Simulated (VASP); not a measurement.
# GaAs (Imm2) in VASP: single point with LDA

Aim: the single point of GaAs with LDA.

All numbers are computed with VASP 6.6.1; they aren't measurements. Logs are shortened: lines on timing, memory, paths and dates and some standing lists are left out, and cuts for length are marked.

## (1) The cell of the first run

Symmetry: Imm2, No. 44, orthorhombic system. The conventional cell has a = 3.894 Å, b = 4.112 Å, c = 5.815 Å, α = 90.00°, β = 90.00°, γ = 90.00°. Ga (site symmetry mm2) has 4 As at 2.45 to 2.50 Å within 3.2 Å. Within 3.2 Å of As (site symmetry mm2) lie 4 Ga at 2.45 to 2.50 Å.

## (2) Single point, LDA

Contents of INCAR:

```
PREC = Accurate ; ENCUT = 500
EDIFF = 1E-6 ; ISMEAR = 0
SIGMA = 0.01 ; LREAL = False
LASPH = True ; NELM = 120
ALGO = Normal ; ISIF = 2
LWAVE = False ; LCHARG = False
GGA = CA ; NBANDS = 26
GGA_COMPAT = False
```

Contents of KPOINTS:

```
Automatic mesh
0
Gamma
  10 6 10
```

Contents of POSCAR:

```
GaAs
1.0
    4.1116198031      0.0000000000      0.0000000000
    0.0000000000      5.8147084888      0.0000000000
    0.0000000000      0.0000000000      3.8936457334
Ga As
2 2
Direct
    0.0000000000     -0.0031299046      0.0000000000
    0.5000000000      0.4968700954      0.5000000000
    0.0000000000      0.2531299046      0.5000000000
    0.5000000000      0.7531299046      0.0000000000
```

Potentials or basis: VASP PAW LDA potentials, release 64 (Ga_d, As).

Launch:

```sh
> cat potpaw_LDA.64/Ga_d/POTCAR potpaw_LDA.64/As/POTCAR > POTCAR
> mpirun -np 1 vasp_std > vasp.out
```

OUTCAR:

```text
PREC = Accurate
   ENCUT = 500
   EDIFF = 1E-6
   ISMEAR = 0
   LREAL = False
   LASPH = True
   NELM = 120
   ISIF = 2
   GGA = CA

 ion  position               nearest neighbor table
   1  0.000  0.997  0.000-   3 2.45   3 2.45   4 2.50   4 2.50
   2  0.500  0.497  0.500-   4 2.45   4 2.45   3 2.50   3 2.50
   3  0.000  0.253  0.500-   1 2.45   1 2.45   2 2.50   2 2.50
   4  0.500  0.753  0.000-   2 2.45   2 2.45   1 2.50   1 2.50

  LATTYP: Found a simple orthorhombic cell.
 ALAT       =     3.8936457334
 B/A-ratio  =     1.0559819985
 C/A-ratio  =     1.4933840639

  Lattice vectors:

 A1 = (   0.0000000000,   0.0000000000,   3.8936457334)
 A2 = (   4.1116198031,   0.0000000000,   0.0000000000)
 A3 = (   0.0000000000,   5.8147084888,   0.0000000000)

Analysis of symmetry for initial positions (statically):
=====================================================================
 Subroutine PRICEL returns following result:

  LATTYP: Found a body centered orthorhombic cell.
 ALAT       =     3.8936457334
 B/A-ratio  =     1.0559819985
 C/A-ratio  =     1.4933840639

  Lattice vectors:

 A1 = (  -2.0558099016,  -2.9073542444,  -1.9468228667)
 A2 = (   2.0558099016,  -2.9073542444,   1.9468228667)
 A3 = (  -2.0558099016,   2.9073542444,   1.9468228667)

   2 primitive cells build up your supercell.

 Routine SETGRP: Setting up the symmetry group for a
 simple orthorhombic supercell.

 Subroutine GETGRP returns: Found  4 space group operations
 (whereof  4 operations were pure point group operations)
 out of a pool of  8 trial point group operations.

The static configuration has the point symmetry C_2v.

Analysis of symmetry for dynamics (positions and initial velocities):
=====================================================================
 Subroutine PRICEL returns following result:

  LATTYP: Found a body centered orthorhombic cell.
 ALAT       =     3.8936457334
 B/A-ratio  =     1.0559819985
 C/A-ratio  =     1.4933840639

  Lattice vectors:

 A1 = (  -2.0558099016,  -2.9073542444,  -1.9468228667)
 A2 = (   2.0558099016,  -2.9073542444,   1.9468228667)
 A3 = (  -2.0558099016,   2.9073542444,   1.9468228667)

   2 primitive cells build up your supercell.

 Routine SETGRP: Setting up the symmetry group for a
 simple orthorhombic supercell.

 Subroutine GETGRP returns: Found  4 space group operations
 (whereof  4 operations were pure point group operations)
 out of a pool of  8 trial point group operations.

The dynamic configuration has the point symmetry C_2v.

 Subroutine INISYM returns: Found  4 space group operations
 (whereof  4 operations are pure point group operations),
 and found     2 'primitive' translations

----------------------------------------------------------------------------------------

                                     Primitive cell

  volume of cell :      46.5444

  direct lattice vectors                    reciprocal lattice vectors
    -2.055809902 -2.907354244 -1.946822867    -0.243213149 -0.171977667  0.000000000
     2.055809902 -2.907354244  1.946822867     0.000000000 -0.171977667  0.256828707
    -2.055809902  2.907354244  1.946822867    -0.243213149  0.000000000  0.256828707

  length of vectors
     4.058224036  4.058224036  4.058224036     0.297874057  0.309091091  0.353714038

  position of ions in fractional coordinates (direct lattice)
     0.003129905  0.003129905  0.000000000
     0.746870095  0.246870095  0.500000000

  ion indices of the primitive-cell ions
   primitive index   ion index
                 1           1
                 2           4

----------------------------------------------------------------------------------------

 KPOINTS: Automatic mesh

Automatic generation of k-mesh.
 Grid dimensions read from file:
 generate k-points for:   10    6   10

 Generating k-lattice:

  Cartesian coordinates                     Fractional coordinates (reciprocal lattice)
     0.024321315  0.000000000  0.000000000     0.100000000  0.000000000  0.000000000
     0.000000000  0.028662944  0.000000000     0.000000000  0.166666667  0.000000000
     0.000000000  0.000000000  0.025682871     0.000000000  0.000000000  0.100000000

  Length of vectors
     0.024321315  0.028662944  0.025682871

  Shift w.r.t. Gamma in fractional coordinates (k-lattice)
     0.000000000  0.000000000  0.000000000

 Subroutine IBZKPT returns following result:
 ===========================================

 Found    144 irreducible k-points:

 Following reciprocal coordinates:
            Coordinates               Weight
  0.000000  0.000000  0.000000      1.000000
  0.100000  0.000000  0.000000      2.000000
  0.200000  0.000000  0.000000      2.000000
  0.300000  0.000000  0.000000      2.000000
  0.400000  0.000000  0.000000      2.000000
  0.500000  0.000000  0.000000      1.000000
[... 16 lines left out ...]
  0.400000  0.500000  0.000000      2.000000
  0.500000  0.500000  0.000000      1.000000
 [... further k-points ...]
   k-points           NKPTS =    144   k-points in BZ     NKDIM =    144   number of bands    NBANDS=     26
   number of dos      NEDOS =    301   number of ions     NIONS =      4
   total plane-waves  NPLWV =  35280
   dimension x,y,z NGX =    30 NGY =   42 NGZ =   28
   dimension x,y,z NGXF=    60 NGYF=   84 NGZF=   56
   ions per type =               2   2
   NGX,Y,Z   is equivalent  to a cutoff of  12.13, 12.01, 11.96 a.u.
   NGXF,Y,Z  is equivalent  to a cutoff of  24.26, 24.02, 23.91 a.u.
 SYSTEM =  unknown system
   PREC   = accura    normal or accurate (medium, high low for compatibility)
   ISTART =      0    job   : 0-new  1-cont  2-samecut
   ICHARG =      2    charge: 1-file 2-atom 10-const
   ISPIN  =      1    spin polarized calculation?
   LNONCOLLINEAR =      F non collinear calculations
   LSORBIT =      F    spin-orbit coupling
   LASPH  =      T    aspherical Exc in radial PAW
   ENCUT  =  500.0 eV  36.75 Ry    6.06 a.u.   7.50 10.60  7.10*2*pi/ulx,y,z
   NELM   =    120;   NELMIN=  2; NELMDL= -5     # of ELM steps
   EDIFF  = 0.1E-05   stopping-criterion for ELM
   LREAL  =      F    real-space projection
   EDIFFG = 0.1E-04   stopping-criterion for IOM
   NSW    =      0    number of steps for IOM
   IBRION =     -1    ionic relax: 0-MD 1-quasi-New 2-CG
   NFREE  =      0    steps in history (QN), initial steepest desc. (CG)
   ISIF   =      2    stress and relaxation
   ISYM   =      2    0-nonsym 1-usesym 2-fastsym
   POTIM  = 0.5000    time-step for ionic-motion
   TEBEG  =    0.0;   TEEND  =   0.0 temperature during run
   PSTRESS=    0.0 pullay stress
   NELECT =      36.0000    total number of electrons
   NUPDOWN=      -1.0000    fix difference up-down
   EMIN   =  10.00;   EMAX   =-10.00  energy-range for DOS
   EFERMI =   0.00;   METHOD = LEGACY
   ISMEAR =     0;   SIGMA  =   0.01  broadening in eV -4-tet -1-fermi 0-gaus
   EFERMI_NEDOS =   21; number of points for ismear=-14 and -15
   IALGO  =     38    algorithm
   IMIX   =      4    mixing-type and parameters
     AMIX     =   0.40;   BMIX     =  1.00
     AMIX_MAG =   1.60;   BMIX_MAG =  1.00
  volume/ion in A,a.u.               =      23.27       157.05
  Fermi-wavevector in a.u.,A,eV,Ry     =   1.192733  2.253938 19.355810  1.422612
  Thomas-Fermi vector in A             =   2.328764
   LORBIT       =      0    0 simple, 1 ext, 2 COOP (PROOUT), +10 PAW based schemes
   GGA     = CA    functional components
   LHFCALC =     F    Hartree Fock is set to
   AEXX    =    0.0000 exact exchange contribution
   IVDW    =     0    specifies the selected vdW correction
   LEPSILON=     F    determine dielectric tensor
   LRPA    =     F    only Hartree local field effects (RPA)
 non-spin polarized calculation
 Gauss-broadening in eV      SIGMA  =   0.01
  energy-cutoff  :      500.00
  volume of cell :       93.09
 maximum number of plane-waves:      2386
 NGX is ok and might be reduce to    30
   NGX = 15   NGY = 21   NGZ = 15

 number of electron      35.9999995 magnetization

 Free energy of the ion-electron system (eV)
  ---------------------------------------------------
  ext. energy  EPLUGINS =         0.00000000
  ---------------------------------------------------
  free energy    TOTEN  =       -19.17412105 eV

  energy without entropy =      -19.17412024  energy(sigma->0) =      -19.17412064

 E-fermi :   3.7664     XC(G=0):  -9.7837

 val. band max:        3.7469507100   @ k =   0.1000   0.0000   0.0000
 cond. band min:       3.7842546139   @ k =   0.0000   0.0000   0.0000
 fundamental gap:      0.0373039040
 Fermi energy:         3.7664337410

 k-point     1 :       0.0000    0.0000    0.0000
  band No.  band energies     occupation
      1     -11.4515      2.00000
      2     -11.3589      2.00000
      3     -11.3528      2.00000
      4     -11.3516      2.00000
      5     -11.3139      2.00000
      6     -11.3061      2.00000
[... 18 lines left out ...]
     25      10.8041      0.00000
     26      13.2526      0.00000

 k-point     2 :       0.1000    0.0000    0.0000
  band No.  band energies     occupation
      1     -11.4493      2.00000
      2     -11.3586      2.00000
      3     -11.3548      2.00000
      4     -11.3518      2.00000
      5     -11.3148      2.00000
      6     -11.3094      2.00000
[... 18 lines left out ...]
     25      11.1843      0.00000
     26      12.7516      0.00000

 k-point     3 :       0.2000    0.0000    0.0000
  band No.  band energies     occupation
      1     -11.4434      2.00000
      2     -11.3694      2.00000
      3     -11.3515      2.00000
      4     -11.3489      2.00000
      5     -11.3174      2.00000
      6     -11.3158      2.00000
[... 18 lines left out ...]
     25      11.7796      0.00000
     26      11.9626      0.00000

 k-point     4 :       0.3000    0.0000    0.0000
  band No.  band energies     occupation
      1     -11.4352      2.00000
      2     -11.3852      2.00000
      3     -11.3456      2.00000
      4     -11.3445      2.00000
      5     -11.3230      2.00000
      6     -11.3216      2.00000
[... 18 lines left out ...]
     25      10.9518      0.00000
     26      11.0195      0.00000
[... 496 lines left out ...]
      1     -11.4119      2.00000
      2     -11.4119      2.00000
      3     -11.3380      2.00000
      4     -11.3380      2.00000
      5     -11.3358      2.00000
      6     -11.3358      2.00000
[... 18 lines left out ...]
     25       9.9254      0.00000
     26       9.9254      0.00000

 k-point    23 :       0.4000    0.5000    0.0000
  band No.  band energies     occupation
      1     -11.4145      2.00000
      2     -11.4145      2.00000
      3     -11.3391      2.00000
      4     -11.3391      2.00000
      5     -11.3367      2.00000
      6     -11.3367      2.00000
[... 18 lines left out ...]
     25      11.0717      0.00000
     26      11.0717      0.00000

 k-point    24 :       0.5000    0.5000    0.0000
  band No.  band energies     occupation
      1     -11.4158      2.00000
      2     -11.4158      2.00000
      3     -11.3393      2.00000
      4     -11.3393      2.00000
      5     -11.3370      2.00000
      6     -11.3370      2.00000
[... 18 lines left out ...]
     25      11.2007      0.00000
     26      11.2007      0.00000

 [... further k-points ...]
[... 5 lines left out ...]
  --------------------------------------------------------------------------------------
  -------------------------------------------------------------------------------------
  Total       -3.3147439     -2.6750031      0.1657245      0.0000000      0.0000000      0.0000000
  in kB      -57.0509960    -46.0402355      2.8523315      0.0000000      0.0000000      0.0000000
  external PRESSURE =     -33.4129667 kB  Pullay stress =       0.0000000 kB

 VOLUME and BASIS-vectors are now :
 -----------------------------------------------------------------------------
  energy-cutoff  :      500.00
  volume of cell :       93.09
      direct lattice vectors                 reciprocal lattice vectors
     4.111619803  0.000000000  0.000000000     0.243213149  0.000000000  0.000000000
     0.000000000  5.814708489  0.000000000     0.000000000  0.171977667  0.000000000
     0.000000000  0.000000000  3.893645733     0.000000000  0.000000000  0.256828707

 POSITION                                       TOTAL-FORCE (eV/Angst)
 -----------------------------------------------------------------------------------
      0.00000      5.79651      0.00000        -0.000000     -0.006293     -0.000000
      2.05581      2.88915      1.94682         0.000000     -0.006293     -0.000000
      0.00000      1.47188      1.94682        -0.000000      0.006293      0.000000
      2.05581      4.37923      0.00000        -0.000000      0.006293      0.000000
 -----------------------------------------------------------------------------------
    total drift:                                0.000000     -0.000921     -0.000004

  FREE ENERGIE OF THE ION-ELECTRON SYSTEM (eV)
  ---------------------------------------------------
  free  energy   TOTEN  =       -19.1741210505 eV

  energy  without entropy=      -19.1741202354  energy(sigma->0) =      -19.17412064
```

Wall time 2.7 min (1 thread of Oxide Virtual Turin-like, shared host); peak memory 0.34 GiB.

Results:

| Quantity | Value |
| --- | --- |
| Free energy | -19.1741 eV |
| Pressure | -3.3 GPa |
| Largest force | 0.006 eV/Å |
| Band gap on the k mesh | 0.04 eV |

Forces in eV/Å, atoms in the order of the input:
```
Ga   0.000 -0.006  0.000
Ga   0.000 -0.006  0.000
As   0.000  0.006  0.000
As   0.000  0.006  0.000
```

Levels at points of the mesh, in eV from the valence-band top:
| k point | band 15 | band 16 | band 17 | band 18 | band 19 | band 20 | band 21 | band 22 |
| --- | --- | --- | --- | --- | --- | --- | --- | --- |
| (0.00, 0.00, 0.00) | -2.37 | -0.41 | -0.36 | -0.13 | 0.04 | 0.97 | 1.84 | 3.13 |
| (0.50, 0.00, 0.00) | -3.62 | -3.62 | -1.06 | -1.06 | 2.82 | 2.82 | 5.21 | 5.21 |
| (0.00, 0.50, 0.00) | -2.03 | -2.03 | -1.47 | -1.47 | 1.74 | 1.74 | 2.93 | 2.93 |
| (0.50, 0.50, 0.00) | -1.39 | -1.39 | -1.00 | -1.00 | 0.76 | 0.76 | 4.35 | 4.35 |
| (0.00, 0.00, 0.50) | -3.54 | -3.54 | -1.47 | -1.47 | 2.11 | 2.11 | 4.97 | 4.97 |
| (0.50, 0.00, 0.50) | -2.87 | -2.87 | -2.86 | -2.86 | 1.12 | 1.12 | 1.26 | 1.26 |
| (0.00, 0.50, 0.50) | -1.49 | -1.49 | -1.40 | -1.40 | 0.32 | 0.32 | 4.21 | 4.21 |
| (0.50, 0.50, 0.50) | -3.65 | -3.65 | -3.45 | -3.45 | 3.97 | 3.97 | 4.22 | 4.22 |

Caveat: the stress differs along the axes, from -6 to 0 GPa; semilocal functionals underestimate gaps, and a narrow one can read as zero.
